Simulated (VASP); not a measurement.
# SrRuO4 (a cell with a defect) in VASP: single point with PBE

Aim: the single point of SrRuO4 (a cell with a defect) with PBE.

All numbers are computed with VASP 6.6.1; they aren't measurements. Logs are shortened: lines on timing, memory, paths and dates and some standing lists are left out, and cuts for length are marked.

## 1. The cell of the first run

The cell holds a defect, 6 atoms: a = 3.805 Å, b = 3.854 Å, c = 6.693 Å, α = 72.35°, β = 70.39°, γ = 88.31°.

## 2. Single point, PBE

Contents of INCAR:

```
PREC = Accurate
ENCUT = 520
EDIFF = 1E-6
ISMEAR = 1
SIGMA = 0.0421
LREAL = False
LASPH = True
NELM = 120
ALGO = Normal
ISIF = 2
LWAVE = False
LCHARG = False
GGA = PE
NBANDS = 33
GGA_COMPAT = False
```

Contents of KPOINTS:

```
regular mesh
0
Gamma
  5 5 3
```

Contents of POSCAR:

```
SrRuO4
1.0
    0.0563260000      3.8036910000     -0.0890040000
    3.8532130000      0.0563260000     -0.0138120000
    1.9774720000      2.0763070000     -6.0477430000
Sr Ru O
1 1 4
Direct
    0.6338800000      0.6389900000      0.7194230000
    0.9921490000      0.0113750000      0.0037030000
    0.4881160000      0.0032500000      0.9891940000
    0.9832550000      0.5049270000      0.0070570000
    0.1613460000      0.1704560000      0.6696150000
    0.8234960000      0.8605650000      0.3330160000
```

Potentials or basis: VASP PAW PBE potentials, release 64 (Sr_sv, Ru_pv, O).

Launch:

```
> cat potpaw_PBE.64/Sr_sv/POTCAR potpaw_PBE.64/Ru_pv/POTCAR potpaw_PBE.64/O/POTCAR > POTCAR
> mpirun -np 1 vasp_std > vasp.out
```

OUTCAR:

```text
PREC = Accurate
   ENCUT = 520
   EDIFF = 1E-6
   ISMEAR = 1
   LREAL = False
   LASPH = True
   NELM = 120
   ISIF = 2
   GGA = PE

 ion  position               nearest neighbor table
   1  0.634  0.639  0.719-   6 2.32   3 2.51   3 2.52   4 2.52   4 2.61   5 2.66   5 2.70   5 2.75
                             5 2.78   2 3.14   2 3.16   2 3.18   2 3.32
   2  0.992  0.011  0.004-   3 1.86   4 1.91   4 1.95   3 1.95   6 1.98   5 2.00   1 3.14   1 3.16
                             1 3.18   1 3.32
   3  0.488  0.003  0.989-   2 1.86   2 1.95   1 2.51   1 2.52
   4  0.983  0.505  0.007-   2 1.91   2 1.95   1 2.52   1 2.61
   5  0.161  0.170  0.670-   2 2.00   1 2.66   1 2.70   1 2.75   1 2.78
   6  0.823  0.861  0.333-   2 1.98   1 2.32

  LATTYP: Found a triclinic cell.
 ALAT       =     3.8051490843
 B/A-ratio  =     1.4021097317
 C/A-ratio  =     1.7589401060
 COS(alpha) =     0.0203642355
 COS(beta)  =     0.3356092050
 COS(gamma) =     0.6919063638

  Lattice vectors:

 A1 = (  -0.0563260000,  -3.8036910000,   0.0890040000)
 A2 = (   3.7968870000,  -3.7473650000,   0.0751920000)
 A3 = (  -1.9774720000,  -2.0763070000,   6.0477430000)

Analysis of symmetry for initial positions (statically):
=====================================================================
 Subroutine PRICEL returns:
 Original cell was already a primitive cell.

 Routine SETGRP: Setting up the symmetry group for a
 triclinic supercell.

 Subroutine GETGRP returns: Found  1 space group operations
 (whereof  1 operations were pure point group operations)
 out of a pool of  2 trial point group operations.

The static configuration has the point symmetry C_1 .

Analysis of symmetry for dynamics (positions and initial velocities):
=====================================================================
 Subroutine PRICEL returns:
 Original cell was already a primitive cell.

 Routine SETGRP: Setting up the symmetry group for a
 triclinic supercell.

 Subroutine GETGRP returns: Found  1 space group operations
 (whereof  1 operations were pure point group operations)
 out of a pool of  2 trial point group operations.

The dynamic configuration has the point symmetry C_1 .

 Subroutine INISYM returns: Found  1 space group operations
 (whereof  1 operations are pure point group operations),
 and found     1 'primitive' translations
[... 96 lines left out ...]
   ICHARG =      2    charge: 1-file 2-atom 10-const
   ISPIN  =      1    spin polarized calculation?
   LNONCOLLINEAR =      F non collinear calculations
   LSORBIT =      F    spin-orbit coupling
   LASPH  =      T    aspherical Exc in radial PAW
   ENCUT  =  520.0 eV  38.22 Ry    6.18 a.u.   7.08  7.17 12.44*2*pi/ulx,y,z
   NELM   =    120;   NELMIN=  2; NELMDL= -5     # of ELM steps
   EDIFF  = 0.1E-05   stopping-criterion for ELM
   LREAL  =      F    real-space projection
   EDIFFG = 0.1E-04   stopping-criterion for IOM
   NSW    =      0    number of steps for IOM
   IBRION =     -1    ionic relax: 0-MD 1-quasi-New 2-CG
   NFREE  =      0    steps in history (QN), initial steepest desc. (CG)
   ISIF   =      2    stress and relaxation
   ISYM   =      2    0-nonsym 1-usesym 2-fastsym
   POTIM  = 0.5000    time-step for ionic-motion
   TEBEG  =    0.0;   TEEND  =   0.0 temperature during run
   PSTRESS=    0.0 pullay stress
   NELECT =      48.0000    total number of electrons
   NUPDOWN=      -1.0000    fix difference up-down
   EMIN   =  10.00;   EMAX   =-10.00  energy-range for DOS
   EFERMI =   0.00;   METHOD = LEGACY
   ISMEAR =     1;   SIGMA  =   0.04  broadening in eV -4-tet -1-fermi 0-gaus
   EFERMI_NEDOS =   21; number of points for ismear=-14 and -15
   IALGO  =     38    algorithm
   IMIX   =      4    mixing-type and parameters
     AMIX     =   0.40;   BMIX     =  1.00
     AMIX_MAG =   1.60;   BMIX_MAG =  1.00
  volume/ion in A,a.u.               =      14.64        98.77
  Fermi-wavevector in a.u.,A,eV,Ry     =   1.338545  2.529482 24.377578  1.791701
  Thomas-Fermi vector in A             =   2.467007
   LORBIT       =      0    0 simple, 1 ext, 2 COOP (PROOUT), +10 PAW based schemes
   GGA     = PE    functional components
   LHFCALC =     F    Hartree Fock is set to
   AEXX    =    0.0000 exact exchange contribution
   IVDW    =     0    specifies the selected vdW correction
   LEPSILON=     F    determine dielectric tensor
   LRPA    =     F    only Hartree local field effects (RPA)
 non-spin polarized calculation
 Methfessel and Paxton  Order N= 1 SIGMA  =   0.04
  energy-cutoff  :      520.00
  volume of cell :       87.81
 maximum number of plane-waves:      2381
   NGX = 15   NGY = 15   NGZ = 25

 number of electron      48.0000005 magnetization

 Free energy of the ion-electron system (eV)
  ---------------------------------------------------
  ext. energy  EPLUGINS =         0.00000000
  ---------------------------------------------------
  free energy    TOTEN  =       -38.60760779 eV

  energy without entropy =      -38.60691418  energy(sigma->0) =      -38.60737659

 E-fermi :   2.1984     XC(G=0):  -9.7702

 val. band max:        2.1945281091   @ k =   0.2000   0.4000   0.3333
 cond. band min:       2.1989947117   @ k =  -0.4000   0.2000  -0.0000
 fundamental gap:      0.0044666026
 Fermi energy:         2.1984454481

 k-point     1 :       0.0000    0.0000    0.0000
  band No.  band energies     occupation
      1     -42.9026      2.00000
      2     -42.8557      2.00000
      3     -42.6095      2.00000
      4     -30.6910      2.00000
      5     -17.3554      2.00000
      6     -16.5695      2.00000
[... 853 lines left out ...]
     32      10.7666      0.00000
     33      11.3487      0.00000

 [... further k-points ...]
[... 5 lines left out ...]
  --------------------------------------------------------------------------------------
  -------------------------------------------------------------------------------------
  Total        1.2728690      3.2213726     -4.1525635     -1.0356056      1.4440530      1.2373000
  in kB       23.2234653     58.7738677    -75.7634224    -18.8945995     26.3467136     22.5745094
  external PRESSURE =       2.0779702 kB  Pullay stress =       0.0000000 kB

 VOLUME and BASIS-vectors are now :
 -----------------------------------------------------------------------------
  energy-cutoff  :      520.00
  volume of cell :       87.81
      direct lattice vectors                 reciprocal lattice vectors
     0.056326000  3.803691000 -0.089004000    -0.003552562  0.265057286  0.089837681
     3.853213000  0.056326000 -0.013812000     0.259853339 -0.001874882  0.084322345
     1.977472000  2.076307000 -6.047743000    -0.000541177 -0.003896538 -0.166865651

 POSITION                                       TOTAL-FORCE (eV/Angst)
 -----------------------------------------------------------------------------------
      3.92051      3.94082     -4.41613         0.209276      0.370430      1.508880
      0.10704      3.78216     -0.11086        -0.308827     -0.709605     -3.607023
      1.99612      3.91070     -6.02588         0.166129      0.701283     -0.083597
      2.01493      3.78309     -0.13717         0.098574     -0.141469      0.587514
      1.99004      2.01364     -4.06637         0.111028      0.129897     -1.689617
      4.02085      3.87224     -2.09918        -0.276181     -0.350537      3.283843
 -----------------------------------------------------------------------------------
    total drift:                                0.001047     -0.000655     -0.000291

  FREE ENERGIE OF THE ION-ELECTRON SYSTEM (eV)
  ---------------------------------------------------
  free  energy   TOTEN  =       -38.6076077947 eV

  energy  without entropy=      -38.6069141761  energy(sigma->0) =      -38.60737659
```

stdout:

```text
POSCAR found type information on POSCAR SrRuO
 POSCAR found :  3 types and       6 ions
 scaLAPACK will be used
 LDA part: xc-table for (Slater+PW92), standard interpolation
 POSCAR, INCAR and KPOINTS ok, starting setup
 FFT: planning ... GRIDC
 FFT: planning ... GRID_SOFT
 FFT: planning ... GRID
 WAVECAR not read
 entering main loop
```

Wall time 79 s (1 thread of Intel Xeon Platinum 8559C (Emerald Rapids), shared host); peak memory 0.26 GiB.

What came out:

| Item | Value |
| --- | --- |
| Free energy | -38.6076 eV |
| Pressure | 0.2 GPa |
| Largest force | 3.689 eV/Å |
| Band gap on the k mesh | zero (band 24 reaches 2.67 eV, above the bottom of band 25 at 2.03 eV) |

Forces on the atoms (eV/Å):
```
Sr   0.209  0.370  1.509
Ru  -0.309 -0.710 -3.607
O    0.166  0.701 -0.084
O    0.099 -0.141  0.588
O    0.111  0.130 -1.690
O   -0.276 -0.351  3.284
```

Levels at points of the mesh, in eV from the Fermi level:
| k point | band 22 | band 23 | band 24 | band 25 | band 26 | band 27 |
| --- | --- | --- | --- | --- | --- | --- |
| (0.00, 0.00, 0.00) | -1.27 | -1.04 | -1.02 | -0.17 | -0.12 | 0.14 |
